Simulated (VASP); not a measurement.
# InSe (R3m) in VASP: a series of runs

The runs below take InSe through single point, with SVWN5, BLYP.

All numbers are computed with VASP 6.6.1; they aren't measurements. Logs are shortened: lines on timing, memory, paths and dates and some standing lists are left out, and cuts for length are marked.

## (1) The cell of the first run

It takes space group R3m (No. 160, trigonal). The conventional cell has a = 4.053 Å, b = 4.053 Å, c = 25.653 Å, α = 90.00°, β = 90.00°, γ = 120.00°. Within 3.5 Å of In (site symmetry 3m) lie 3 Se at 2.67 Å and 1 In at 2.86 Å. Within 3.5 Å of In (site symmetry 3m) lie 3 Se at 2.67 Å and 1 In at 2.86 Å. Se (site symmetry 3m) has 3 In at 2.67 Å within 3.5 Å. Se (site symmetry 3m) has 3 In at 2.67 Å within 3.5 Å.

## (2) Single point, SVWN5

INCAR

```
SYSTEM = InSe
  PREC = Accurate
  ENCUT = 520
  EDIFF = 1E-6
  ISMEAR = -1
  SIGMA = 0.05
  LREAL = .FALSE.
  LASPH = .TRUE.
  NELM = 100
  ALGO = Normal
  ISIF = 2
  LWAVE = .FALSE.
  LCHARG = .FALSE.
  GGA = VW
  NBANDS = 27
```

KPOINTS

```
Automatic mesh
0
G
  8 8 8
  0 0 0
```

POSCAR

```
InSe
1.0
    2.0263188076      1.1698957091      8.5510653682
   -2.0263188076      1.1698957091      8.5510653682
    0.0000000000     -2.3397914182      8.5510653682
In Se
2 2
Direct
    0.8886000000      0.8886000000      0.8886000000
    0.0000000000      0.0000000000      0.0000000000
    0.1719000000      0.1719000000      0.1719000000
    0.3835000000      0.3835000000      0.3835000000
```

Potentials or basis: VASP PAW PBE potentials, release 64 (In_d, Se).

Launch:

```console
> cat potpaw_PBE.64/In_d/POTCAR potpaw_PBE.64/Se/POTCAR > POTCAR
> mpirun -np 1 vasp_std > vasp.out
```

OUTCAR:

```text
SYSTEM = InSe
   PREC = Accurate
   ENCUT = 520
   EDIFF = 1E-6
   ISMEAR = -1
   LREAL = .FALSE.
   LASPH = .TRUE.
   NELM = 100
   ISIF = 2
   GGA = VW

 ion  position               nearest neighbor table
   1  0.889  0.889  0.889-   3 2.67   3 2.67   3 2.67   2 2.86
   2  0.000  0.000  0.000-   4 2.67   4 2.67   4 2.67   1 2.86
   3  0.172  0.172  0.172-   1 2.67   1 2.67   1 2.67
   4  0.383  0.383  0.383-   2 2.67   2 2.67   2 2.67

  LATTYP: Found a trigonal (rhomboedric) cell.
 ALAT       =     8.8654014467
 COS(alpha) =     0.8955162542

  Lattice vectors:

 A1 = (   2.0263188076,   1.1698957091,   8.5510653682)
 A2 = (  -2.0263188076,   1.1698957091,   8.5510653682)
 A3 = (   0.0000000000,  -2.3397914182,   8.5510653682)

Analysis of symmetry for initial positions (statically):
=====================================================================
 Subroutine PRICEL returns:
 Original cell was already a primitive cell.

 Routine SETGRP: Setting up the symmetry group for a
 trigonal (rhombohedral) supercell.

 Subroutine GETGRP returns: Found  6 space group operations
 (whereof  6 operations were pure point group operations)
 out of a pool of 12 trial point group operations.

The static configuration has the point symmetry C_3v.

Analysis of symmetry for dynamics (positions and initial velocities):
=====================================================================
 Subroutine PRICEL returns:
 Original cell was already a primitive cell.

 Routine SETGRP: Setting up the symmetry group for a
 trigonal (rhombohedral) supercell.

 Subroutine GETGRP returns: Found  6 space group operations
 (whereof  6 operations were pure point group operations)
 out of a pool of 12 trial point group operations.

The dynamic configuration has the point symmetry C_3v.

 Subroutine INISYM returns: Found  6 space group operations
 (whereof  6 operations are pure point group operations),
 and found     1 'primitive' translations

----------------------------------------------------------------------------------------

                                     Primitive cell

  volume of cell :     121.6260

  direct lattice vectors                    reciprocal lattice vectors
     2.026318808  1.169895709  8.551065368     0.246752879  0.142462841  0.038981498
    -2.026318808  1.169895709  8.551065368    -0.246752879  0.142462841  0.038981498
     0.000000000 -2.339791418  8.551065368     0.000000000 -0.284925682  0.038981498

  length of vectors
     8.865401447  8.865401447  8.865401447     0.287579905  0.287579905  0.287579905

  position of ions in fractional coordinates (direct lattice)
     0.888600000  0.888600000  0.888600000
     0.000000000  0.000000000  0.000000000
     0.171900000  0.171900000  0.171900000
     0.383500000  0.383500000  0.383500000

  ion indices of the primitive-cell ions
   primitive index   ion index
                 1           1
                 2           2
                 3           3
                 4           4

----------------------------------------------------------------------------------------

 KPOINTS: Automatic mesh

Automatic generation of k-mesh.
 Grid dimensions read from file:
 generate k-points for:    8    8    8

 Generating k-lattice:

  Cartesian coordinates                     Fractional coordinates (reciprocal lattice)
     0.030844110  0.017807855  0.004872687     0.125000000 -0.000000000  0.000000000
    -0.030844110  0.017807855  0.004872687    -0.000000000  0.125000000  0.000000000
     0.000000000 -0.035615710  0.004872687     0.000000000  0.000000000  0.125000000

  Length of vectors
     0.035947488  0.035947488  0.035947488

  Shift w.r.t. Gamma in fractional coordinates (k-lattice)
     0.000000000  0.000000000  0.000000000

 Subroutine IBZKPT returns following result:
 ===========================================

 Found     65 irreducible k-points:

 Following reciprocal coordinates:
            Coordinates               Weight
  0.000000  0.000000  0.000000      1.000000
  0.125000  0.000000  0.000000      6.000000
  0.250000  0.000000  0.000000      6.000000
  0.375000  0.000000  0.000000      6.000000
  0.500000  0.000000  0.000000      3.000000
  0.125000  0.125000  0.000000      6.000000
[... 16 lines left out ...]
  0.250000  0.125000  0.125000      6.000000
  0.375000  0.125000  0.125000      6.000000
 [... further k-points ...]
   k-points           NKPTS =     65   k-points in BZ     NKDIM =     65   number of bands    NBANDS=     27
   number of dos      NEDOS =    301   number of ions     NIONS =      4
   total plane-waves  NPLWV = 343000
   dimension x,y,z NGX =    70 NGY =   70 NGZ =   70
   dimension x,y,z NGXF=   140 NGYF=  140 NGZF=  140
   ions per type =               2   2
   NGX,Y,Z   is equivalent  to a cutoff of  13.13, 13.13, 13.13 a.u.
   NGXF,Y,Z  is equivalent  to a cutoff of  26.25, 26.25, 26.25 a.u.
 SYSTEM =  InSe
   PREC   = accura    normal or accurate (medium, high low for compatibility)
   ISTART =      0    job   : 0-new  1-cont  2-samecut
   ICHARG =      2    charge: 1-file 2-atom 10-const
   ISPIN  =      1    spin polarized calculation?
   LNONCOLLINEAR =      F non collinear calculations
   LSORBIT =      F    spin-orbit coupling
   LASPH  =      T    aspherical Exc in radial PAW
   ENCUT  =  520.0 eV  38.22 Ry    6.18 a.u.  16.48 16.48 16.48*2*pi/ulx,y,z
   NELM   =    100;   NELMIN=  2; NELMDL= -5     # of ELM steps
   EDIFF  = 0.1E-05   stopping-criterion for ELM
   LREAL  =      F    real-space projection
   EDIFFG = 0.1E-04   stopping-criterion for IOM
   NSW    =      0    number of steps for IOM
   IBRION =     -1    ionic relax: 0-MD 1-quasi-New 2-CG
   NFREE  =      0    steps in history (QN), initial steepest desc. (CG)
   ISIF   =      2    stress and relaxation
   ISYM   =      2    0-nonsym 1-usesym 2-fastsym
   POTIM  = 0.5000    time-step for ionic-motion
   TEBEG  =    0.0;   TEEND  =   0.0 temperature during run
   PSTRESS=    0.0 pullay stress
   NELECT =      38.0000    total number of electrons
   NUPDOWN=      -1.0000    fix difference up-down
   EMIN   =  10.00;   EMAX   =-10.00  energy-range for DOS
   EFERMI =   0.00;   METHOD = LEGACY
   ISMEAR =    -1;   SIGMA  =   0.05  broadening in eV -4-tet -1-fermi 0-gaus
   EFERMI_NEDOS =   21; number of points for ismear=-14 and -15
   IALGO  =     38    algorithm
   IMIX   =      4    mixing-type and parameters
     AMIX     =   0.40;   BMIX     =  1.00
     AMIX_MAG =   1.60;   BMIX_MAG =  1.00
  volume/ion in A,a.u.               =      30.41       205.19
  Fermi-wavevector in a.u.,A,eV,Ry     =   1.110863  2.099227 16.789820  1.234017
  Thomas-Fermi vector in A             =   2.247420
   LORBIT       =      0    0 simple, 1 ext, 2 COOP (PROOUT), +10 PAW based schemes
   GGA     = VW    functional components
   LHFCALC =     F    Hartree Fock is set to
   AEXX    =    0.0000 exact exchange contribution
   IVDW    =     0    specifies the selected vdW correction
   LEPSILON=     F    determine dielectric tensor
   LRPA    =     F    only Hartree local field effects (RPA)
 non-spin polarized calculation
  energy-cutoff  :      520.00
  volume of cell :      121.63
 maximum number of plane-waves:      3302
 NGX is ok and might be reduce to    70

 number of electron      37.9999998 magnetization

 Free energy of the ion-electron system (eV)
  ---------------------------------------------------
  ext. energy  EPLUGINS =         0.00000000
  ---------------------------------------------------
  free energy    TOTEN  =       -16.54361519 eV

  energy without entropy =      -16.54325355  energy(sigma->0) =      -16.54343437

 E-fermi :   3.4783     XC(G=0):  -9.0793

 val. band max:        3.4007095534   @ k =   0.5000   0.5000   0.5000
 cond. band min:       3.5165967635   @ k =   0.5000   0.5000   0.5000
 fundamental gap:      0.1158872102
 Fermi energy:         3.4783261868

 k-point     1 :       0.0000    0.0000    0.0000
  band No.  band energies     occupation
      1     -11.2095      2.00000
      2     -11.0519      2.00000
      3     -11.0519      2.00000
      4     -10.9850      2.00000
      5     -10.9850      2.00000
      6     -10.9651      2.00000
[... 19 lines left out ...]
     26       8.7228      0.00000
     27      10.6292      0.00000

 k-point     2 :       0.1250    0.0000    0.0000
  band No.  band energies     occupation
      1     -11.2143      2.00000
      2     -11.1028      2.00000
      3     -11.0488      2.00000
      4     -11.0450      2.00000
      5     -10.9749      2.00000
      6     -10.9687      2.00000
[... 19 lines left out ...]
     26       9.0452      0.00000
     27      10.4139      0.00000

 k-point     3 :       0.2500    0.0000    0.0000
  band No.  band energies     occupation
      1     -11.2647      2.00000
      2     -11.1561      2.00000
      3     -11.1497      2.00000
      4     -11.0449      2.00000
      5     -10.9776      2.00000
      6     -10.9508      2.00000
[... 19 lines left out ...]
     26       9.6741      0.00000
     27       9.9012      0.00000

 k-point     4 :       0.3750    0.0000    0.0000
  band No.  band energies     occupation
      1     -11.3362      2.00000
      2     -11.2405      2.00000
      3     -11.1507      2.00000
      4     -11.0445      2.00000
      5     -10.9862      2.00000
      6     -10.9270      2.00000
[... 19 lines left out ...]
     26       9.8520      0.00000
     27      10.3523      0.00000
[... 516 lines left out ...]
      4     -10.9850      2.00000
      5     -10.9850      2.00000
      6     -10.9651      2.00000
[... 19 lines left out ...]
     26       8.7409      0.00000
     27      10.6932      0.00000

 k-point    23 :       0.2500    0.1250    0.1250
  band No.  band energies     occupation
      1     -11.2140      2.00000
      2     -11.1017      2.00000
      3     -11.0488      2.00000
      4     -11.0467      2.00000
      5     -10.9749      2.00000
      6     -10.9688      2.00000
[... 19 lines left out ...]
     26       9.1072      0.00000
     27      10.4516      0.00000

 k-point    24 :       0.3750    0.1250    0.1250
  band No.  band energies     occupation
      1     -11.2625      2.00000
      2     -11.1600      2.00000
      3     -11.1482      2.00000
      4     -11.0449      2.00000
      5     -10.9776      2.00000
      6     -10.9508      2.00000
[... 19 lines left out ...]
     26       9.6884      0.00000
     27      10.0726      0.00000

 [... further k-points ...]

------------------------ aborting loop because EDIFF is reached ----------------------------------------

  FORCE on cell =-STRESS in cart. coord.  units (eV):
  Direction    XX          YY          ZZ          XY          YZ          ZX
  --------------------------------------------------------------------------------------
  -------------------------------------------------------------------------------------
  Total       -2.1446249     -2.1446249     -2.9055196     -0.0000000      0.0000000      0.0000000
  in kB      -28.2511102    -28.2511102    -38.2743645     -0.0000000      0.0000000      0.0000000
  external PRESSURE =     -31.5921950 kB  Pullay stress =       0.0000000 kB

 VOLUME and BASIS-vectors are now :
 -----------------------------------------------------------------------------
  energy-cutoff  :      520.00
  volume of cell :      121.63
      direct lattice vectors                 reciprocal lattice vectors
     2.026318808  1.169895709  8.551065368     0.246752879  0.142462841  0.038981498
    -2.026318808  1.169895709  8.551065368    -0.246752879  0.142462841  0.038981498
     0.000000000 -2.339791418  8.551065368     0.000000000 -0.284925682  0.038981498

 POSITION                                       TOTAL-FORCE (eV/Angst)
 -----------------------------------------------------------------------------------
      0.00000      0.00000     22.79543         0.000000      0.000000      0.101876
      0.00000      0.00000      0.00000         0.000000      0.000000     -0.083506
      0.00000      0.00000      4.40978         0.000000     -0.000000      0.315779
      0.00000      0.00000      9.83800         0.000000     -0.000000     -0.334149
 -----------------------------------------------------------------------------------
    total drift:                               -0.000000      0.000000      0.000092

  FREE ENERGIE OF THE ION-ELECTRON SYSTEM (eV)
  ---------------------------------------------------
  free  energy   TOTEN  =       -16.5436151875 eV

  energy  without entropy=      -16.5432535539  energy(sigma->0) =      -16.54343437
```

Wall time 8.9 min (1 thread of Intel Xeon 6975P-C (Granite Rapids), shared host); peak memory 0.59 GiB.

What came out:

```
Free energy            : -16.5436 eV
Pressure               : -3.2 GPa
Largest force          : 0.334 eV/Å
Band gap on the k mesh : 0.12 eV
```

Forces in eV/Å, atoms in the order of the input:
```
In   0.000  0.000  0.102
In   0.000  0.000 -0.084
Se   0.000  0.000  0.316
Se   0.000  0.000 -0.334
```

Caveat: the cell stands under tension; the PAW data sets were made with another functional, which shifts forces and pressure a little; spin-orbit coupling is left out, which moves the levels of the heavy elements.

## (3) Single point, BLYP

This run uses another cell than the first one, of 30.99 Å³/atom.

INCAR

```
SYSTEM = InSe
AGGAC    = 1.0          
AGGAX    = 1.0          
ALDAC    = 0.0          
ALDAX    = 1.0          
ALGO     = Normal         ! electronic algorithm
EDIFF    = 1E-6           ! SCF threshold, eV
ENCUT    = 520            ! plane-wave cutoff, eV
GGA      = B5             ! functional
ISIF     = 2              ! what is computed and relaxed
ISMEAR   = -1             ! smearing method
LASPH    = .TRUE.         ! aspherical terms in the spheres
LCHARG   = .FALSE.        ! write CHGCAR
LREAL    = .FALSE.        ! projectors in reciprocal space
LWAVE    = .FALSE.        ! write WAVECAR
NBANDS   = 27             ! bands
NELM     = 100            ! most SCF steps
PREC     = Accurate       ! precision mode
SIGMA    = 0.05           ! smearing width, eV
```

KPOINTS

```
k-points
0
G
  8 8 8
  0 0 0
```

POSCAR

```
InSe
1.0
    2.0392256448      1.1773474750      8.6055322212
   -2.0392256448      1.1773474750      8.6055322212
    0.0000000000     -2.3546949500      8.6055322212
In Se
2 2
Direct
    0.8886000000      0.8886000000      0.8886000000
    0.0000000000      0.0000000000      0.0000000000
    0.1719000000      0.1719000000      0.1719000000
    0.3835000000      0.3835000000      0.3835000000
```

Potentials or basis: VASP PAW PBE potentials, release 64 (In_d, Se).

Launch:

```console
> cat potpaw_PBE.64/In_d/POTCAR potpaw_PBE.64/Se/POTCAR > POTCAR
> mpirun -np 1 vasp_std > vasp.out
```

Wall time 11 min (1 thread of Intel Xeon 6975P-C (Granite Rapids), shared host); peak memory 0.74 GiB.

The run converged. Its results:

```
Free energy            : -12.0324 eV
Pressure               : 2.6 GPa
Largest force          : 0.217 eV/Å
Band gap on the k mesh : 0.24 eV
```

Forces in eV/Å, atoms in the order of the input:
```
In   0.000  0.000  0.217
In   0.000  0.000 -0.205
Se   0.000  0.000 -0.016
Se   0.000  0.000  0.004
```

Stress tensor (GPa, compression positive):
```
3.19 0.00 0.00
0.00 3.19 0.00
0.00 0.00 1.41
```

Levels at points of the mesh, in eV from the valence-band top:
```csv
k point,band 17,band 18,band 19,band 20,band 21,band 22
"(0.00, 0.00, 0.00)",-1.23,-1.14,-1.14,1.49,2.03,4.28
"(0.50, 0.00, 0.00)",-2.16,-2.07,-1.55,1.27,1.83,3.69
"(0.50, 0.50, 0.00)",-2.30,-1.90,-1.39,1.08,2.00,3.39
"(0.50, 0.50, 0.50)",-1.07,-1.07,0.00,0.24,2.13,4.21
```

Caveat: the PAW data sets were made with another functional, which shifts forces and pressure a little; spin-orbit coupling is left out, which moves the levels of the heavy elements. A k mesh can miss the band edges.
